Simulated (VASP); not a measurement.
# LiNbO3 (R-3) in VASP: single point with LDA

Aim: the single point of LiNbO3 with LDA.

All numbers are computed with VASP 6.6.1; they aren't measurements. Logs are shortened: lines on timing, memory, paths and dates and some standing lists are left out, and cuts for length are marked.

**1. The cell of the first run**

Symmetry: R-3, No. 148, trigonal system. Conventional cell: a = 5.146 Å, b = 5.146 Å, c = 29.219 Å, α = 90.00°, β = 90.00°, γ = 120.00°. Within 2.8 Å of Li (site symmetry 3) lie 6 O at 2.10 to 2.19 Å. Within 2.8 Å of Li (site symmetry 3) lie 6 O at 2.10 to 2.19 Å. Within 2.5 Å of Nb (site symmetry 3) lie 6 O at 1.88 to 2.10 Å. Within 2.5 Å of Nb (site symmetry 3) lie 6 O at 1.88 to 2.46 Å. Within 2.5 Å of O (site symmetry 1) lie 2 Nb at 1.88 to 2.46 Å and 2 Li at 2.10 to 2.19 Å. O (site symmetry 1) has 2 Nb at 1.88 to 2.10 Å and 2 Li at 2.10 to 2.19 Å and 3 O at 2.58 to 2.70 Å within 2.7 Å.

**2. Single point, LDA (the distance across one plane changed)**

Contents of INCAR:

```
ALGO     = Normal         # electronic algorithm
EDIFF    = 1E-6           # SCF threshold, eV
ENCUT    = 520            # plane-wave cutoff, eV
GGA      = CA             # functional
ISIF     = 2              # what is computed and relaxed
ISMEAR   = 0              # smearing method
ISYM     = 0            
LASPH    = True           # aspherical terms in the spheres
LCHARG   = True           # write CHGCAR
LELF     = True           # ELF
LREAL    = Auto         
LVHAR    = True         
LWAVE    = False          # write WAVECAR
NBANDS   = 84             # bands
NELM     = 100            # most SCF steps
PREC     = Accurate       # precision mode
SIGMA    = 0.05           # smearing width, eV
```

Contents of KPOINTS:

```
k-points
0
Gamma
  5 5 3
```

Contents of POSCAR:

```
LiNbO3
1.0
   -5.1456823027      0.0000000000      0.0000000000
   -2.5728411514     -4.4562915940      0.0000000000
   -2.5728411514     -1.4854305313      9.7395853001
Li Nb O
4 4 12
Direct
    0.3350769571      0.3350769571      0.7447691288
    0.8265208091      0.8265208091      0.2704375728
    0.1820353389      0.1820353389      0.2038939832
    0.6905914869      0.6905914869      0.6782255392
    0.4359190272      0.4359190272      0.4422429183
    0.9444751752      0.9444751752      0.9165744743
    0.0811932688      0.0811932688      0.5064201937
    0.5726371208      0.5726371208      0.0320886377
    0.5901116040      0.8537220018      0.1122427700
    0.0986677520      0.3622781498      0.5865743260
    0.1939236241      0.5901116040      0.1122427700
    0.7024797721      0.0986677520      0.5865743260
    0.8537220018      0.1939236241      0.1122427700
    0.3622781498      0.7024797721      0.5865743260
    0.9270006920      0.6633902942      0.8364203419
    0.4184445440      0.1548341462      0.3620887860
    0.3231886719      0.9270006920      0.8364203419
    0.8146325239      0.4184445440      0.3620887860
    0.6633902942      0.3231886719      0.8364203419
    0.1548341462      0.8146325239      0.3620887860
```

Potentials or basis: VASP PAW LDA potentials, release 64 (Li_sv, Nb_sv, O).

Command:

```sh
$ cat potpaw_LDA.64/Li_sv/POTCAR potpaw_LDA.64/Nb_sv/POTCAR potpaw_LDA.64/O/POTCAR > POTCAR
$ mpirun -np 1 vasp_std > vasp.out
```

OUTCAR:

```text
EDIFF = 1E-6
   ENCUT = 520
   GGA = CA
   ISIF = 2
   ISMEAR = 0
   ISYM = 0
   LASPH = True
   LREAL = Auto
   NELM = 100
   PREC = Accurate

 ion  position               nearest neighbor table
   1  0.335  0.335  0.745-  19 2.10  15 2.10  17 2.10  14 2.19  12 2.19  10 2.19
   2  0.827  0.827  0.270-  16 2.10  20 2.10  18 2.10  13 2.19  11 2.19   9 2.19
   3  0.182  0.182  0.204-   9 2.10  13 2.10  11 2.10  20 2.19  18 2.19  16 2.19
   4  0.691  0.691  0.678-  10 2.10  14 2.10  12 2.10  19 2.19  17 2.19  15 2.19
   5  0.436  0.436  0.442-  16 1.88  20 1.88  18 1.88  10 2.10  12 2.10  14 2.10   7 3.04   7 3.04
                             7 3.04
   6  0.944  0.944  0.917-  15 1.88  19 1.88  17 1.88   9 2.46  11 2.46  13 2.46
   7  0.081  0.081  0.506-  10 1.88  14 1.88  12 1.88  16 2.10  18 2.10  20 2.10   5 3.04   5 3.04
                             5 3.04
   8  0.573  0.573  0.032-   9 1.88  13 1.88  11 1.88  15 2.46  17 2.46  19 2.46
   9  0.590  0.854  0.112-   8 1.88   3 2.10   2 2.19   6 2.46
  10  0.099  0.362  0.587-   7 1.88   4 2.10   5 2.10   1 2.19
  11  0.194  0.590  0.112-   8 1.88   3 2.10   2 2.19   6 2.46
  12  0.702  0.099  0.587-   7 1.88   4 2.10   5 2.10   1 2.19
  13  0.854  0.194  0.112-   8 1.88   3 2.10   2 2.19   6 2.46
  14  0.362  0.702  0.587-   7 1.88   4 2.10   5 2.10   1 2.19
  15  0.927  0.663  0.836-   6 1.88   1 2.10   4 2.19   8 2.46
  16  0.418  0.155  0.362-   5 1.88   2 2.10   7 2.10   3 2.19
  17  0.323  0.927  0.836-   6 1.88   1 2.10   4 2.19   8 2.46
  18  0.815  0.418  0.362-   5 1.88   2 2.10   7 2.10   3 2.19
  19  0.663  0.323  0.836-   6 1.88   1 2.10   4 2.19   8 2.46
  20  0.155  0.815  0.362-   5 1.88   2 2.10   7 2.10   3 2.19

IMPORTANT INFORMATION: All symmetrisations will be switched off!
NOSYMM: (Re-)initialisation of all symmetry stuff for point group C_1.

----------------------------------------------------------------------------------------

                                     Primitive cell

  volume of cell :     223.3351

  direct lattice vectors                    reciprocal lattice vectors
    -5.145682303  0.000000000  0.000000000    -0.194337688  0.112200916 -0.034224592
    -2.572841151 -4.456291594  0.000000000     0.000000000 -0.224401833 -0.034224592
    -2.572841151 -1.485430531  9.739585300     0.000000000  0.000000000  0.102673776

  length of vectors
     5.145682303  5.145682303 10.182609551     0.226996707  0.226996707  0.102673776

  position of ions in fractional coordinates (direct lattice)
     0.335076957  0.335076957  0.744769129
     0.826520809  0.826520809  0.270437573
     0.182035339  0.182035339  0.203893983
     0.690591487  0.690591487  0.678225539
[... 141 lines left out ...]
   POTIM  = 0.5000    time-step for ionic-motion
   TEBEG  =    0.0;   TEEND  =   0.0 temperature during run
   PSTRESS=    0.0 pullay stress
   NELECT =     136.0000    total number of electrons
   NUPDOWN=      -1.0000    fix difference up-down
   EMIN   =  10.00;   EMAX   =-10.00  energy-range for DOS
   EFERMI =   0.00;   METHOD = LEGACY
   ISMEAR =     0;   SIGMA  =   0.05  broadening in eV -4-tet -1-fermi 0-gaus
   EFERMI_NEDOS =   21; number of points for ismear=-14 and -15
   IALGO  =     38    algorithm
   IMIX   =      4    mixing-type and parameters
     AMIX     =   0.40;   BMIX     =  1.00
     AMIX_MAG =   1.60;   BMIX_MAG =  1.00
  volume/ion in A,a.u.               =      11.17        75.36
  Fermi-wavevector in a.u.,A,eV,Ry     =   1.387614  2.622211 26.197659  1.925474
  Thomas-Fermi vector in A             =   2.511819
   LORBIT       =      0    0 simple, 1 ext, 2 COOP (PROOUT), +10 PAW based schemes
   GGA     = CA    functional components
   LHFCALC =     F    Hartree Fock is set to
   AEXX    =    0.0000 exact exchange contribution
   IVDW    =     0    specifies the selected vdW correction
   LEPSILON=     F    determine dielectric tensor
   LRPA    =     F    only Hartree local field effects (RPA)
 non-spin polarized calculation
 Gauss-broadening in eV      SIGMA  =   0.05
  energy-cutoff  :      520.00
  volume of cell :      223.34
 maximum number of plane-waves:      6061
 NGX is ok and might be reduce to    40
   NGX = 19   NGY = 19   NGZ = 37

 number of electron     135.9999993 magnetization

 Free energy of the ion-electron system (eV)
  ---------------------------------------------------
  ext. energy  EPLUGINS =         0.00000000
  ---------------------------------------------------
  free energy    TOTEN  =      -172.11741046 eV

  energy without entropy =     -172.11741046  energy(sigma->0) =     -172.11741046

 E-fermi :   3.0250     XC(G=0): -11.0648

 val. band max:        2.6896724619   @ k =  -0.4000  -0.4000   0.3333
 cond. band min:       6.2785029246   @ k =  -0.2000   0.2000   0.0000
 fundamental gap:      3.5888304627
 Fermi energy:         3.0250477460

 k-point     1 :       0.0000    0.0000    0.0000
  band No.  band energies     occupation
      1     -51.1834      2.00000
      2     -51.1334      2.00000
      3     -50.8891      2.00000
      4     -50.7865      2.00000
      5     -38.4333      2.00000
      6     -38.4333      2.00000
[... 1981 lines left out ...]
     79       8.1122      0.00000
     80       8.1756      0.00000

 [... further k-points ...]

 [bands above 80 left out]

------------------------ aborting loop because EDIFF is reached ----------------------------------------

  FORCE on cell =-STRESS in cart. coord.  units (eV):
  Direction    XX          YY          ZZ          XY          YZ          ZX
  --------------------------------------------------------------------------------------
  -------------------------------------------------------------------------------------
  Total       -8.8706042     -8.8701752    -18.8408480      0.0025159     -0.0004911     -0.0007630
  in kB      -63.6365682    -63.6334901   -135.1618082      0.0180490     -0.0035230     -0.0054737
  external PRESSURE =     -87.4772888 kB  Pullay stress =       0.0000000 kB

 VOLUME and BASIS-vectors are now :
 -----------------------------------------------------------------------------
  energy-cutoff  :      520.00
  volume of cell :      223.34
      direct lattice vectors                 reciprocal lattice vectors
    -5.145682303  0.000000000  0.000000000    -0.194337688  0.112200916 -0.034224592
    -2.572841151 -4.456291594  0.000000000     0.000000000 -0.224401833 -0.034224592
    -2.572841151 -1.485430531  9.739585300     0.000000000  0.000000000  0.102673776

 POSITION                                       TOTAL-FORCE (eV/Angst)
 -----------------------------------------------------------------------------------
     -4.50247     -2.59950      7.25374         0.001007      0.000779      0.038090
     -7.07531     -4.08493      2.63395        -0.001845     -0.000963     -0.344766
     -1.92963     -1.11407      1.98584        -0.001067     -0.001045     -0.036663
     -7.07531     -4.08493      6.60564         0.000031     -0.000312      0.346576
     -4.50247     -2.59950      4.30726         0.000922     -0.000022      0.027204
     -9.64815     -5.57036      8.92706        -0.000755     -0.000288      0.182789
[... 12 lines left out ...]
     -6.39709     -2.68267      8.14639        -0.674732      1.122817      2.029417
     -3.82424     -4.16810      3.52659         0.010967     -0.034936     -0.027740
 -----------------------------------------------------------------------------------
    total drift:                               -0.000036      0.000541      0.002215

  FREE ENERGIE OF THE ION-ELECTRON SYSTEM (eV)
  ---------------------------------------------------
  free  energy   TOTEN  =      -172.1174104608 eV

  energy  without entropy=     -172.1174104608  energy(sigma->0) =     -172.11741046
```

Wall time 19 min (1 thread of Intel Xeon Platinum 8488C (Sapphire Rapids), shared host); peak memory 0.56 GiB.

What came out:

| Quantity | Value |
| --- | --- |
| Free energy | -172.1174 eV |
| Largest force | 2.416 eV/Å |
| Band gap on the k mesh | 3.59 eV (least direct gap 3.64 eV) |

Forces in eV/Å, atoms in the order of the input:
```
Li   0.001  0.001  0.038
Li  -0.002 -0.001 -0.345
Li  -0.001 -0.001 -0.037
Li   0.000  0.000  0.347
Nb   0.001  0.000  0.027
Nb  -0.001  0.000  0.183
Nb   0.000  0.000 -0.028
Nb   0.000  0.001 -0.183
O    0.637  1.144 -2.027
O   -0.026 -0.028  0.029
O   -1.309 -0.023 -2.031
O    0.036 -0.009  0.028
O    0.674 -1.122 -2.030
O   -0.009  0.038  0.029
O   -0.633 -1.144  2.029
O    0.026  0.027 -0.030
O    1.309  0.022  2.030
O   -0.039  0.009 -0.031
O   -0.675  1.123  2.029
O    0.011 -0.035 -0.028
```

Caveat: the cell differs from its parent crystal (the distance across one plane changed); the cutoff is under 1.25 times the usual one of these potentials, so pressure, stress and relaxed cells hold a basis-set (Pulay) error; forces of over 1 eV/Å act on the atoms, so gaps and moduli don't describe the material at rest. A k mesh can miss the band edges.
